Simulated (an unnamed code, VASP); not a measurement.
# Si3O2: VASP beside the unnamed code

```
Si O
1.0
     3.47795    0.00000    0.00000
    -1.73897    3.01199    0.00000
     0.00000    0.00000    5.43205
Si O
3 2
Direct
  0.25000 0.25000 0.00000
  0.75000 0.00000 0.00000
  0.00000 0.75000 0.00000
  0.33333 0.66667 0.25000
  0.66667 0.33333 0.75000
```

Change from the starting cell: species swapped into the Ce2O3 type (P321, No. 150).

Alike in both runs: task relaxation of cell and atoms; functional PBE; k mesh 6 × 6 × 4; occupations gaussian, width 0.1 eV; no spin polarisation.

|  | VASP | unnamed code |
| --- | --- | --- |
| version | VASP 6.6.1 | unnamed code |
| potentials or method | VASP PAW PBE potentials, release 64 (Si, O_h), cutoff 910 eV | scalar-relativistic, plane waves, PAW |
| valence electrons in the cell | 24 | 24 |

VASP gave:

```
gap on the k mesh at the Fermi level, each at its own relaxed structure (eV) : none
relaxed volume (Å³/atom)                                                     : 14.49
relaxed cell length with the largest relative difference (Å)                 : 4.730
```

**Question.** Which values does the unnamed code return?

**Answer.** gap on the k mesh at the Fermi level, each at its own relaxed structure (eV): none; relaxed volume (Å³/atom): 16.13; relaxed cell length with the largest relative difference (Å): 4.932.

A gap of «none» marks a metal or a gap that the smearing closes. One of these differences is far larger than is usual between the two programs; its cause wasn't traced.

Noted on VASP's run: the cutoff is short for stress, so the pressure is rough; the volume moved by over 15 %.

Run times:

- unnamed code: 103 s of wall time on 1 thread of an Intel Xeon at 2.5 GHz (Skylake/Cascade Lake), started by `dft run input.yaml --threads 1 --pin off --max-ram 2560MiB --backend cpu --events-out ev --progress --plain --runs-dir out`.

Each time is that of a single run on a host shared with other jobs, which can slow it. The unnamed code's time covers its whole relaxation, of 14 steps. The unnamed code was a development build. These times show the scale of the cost.
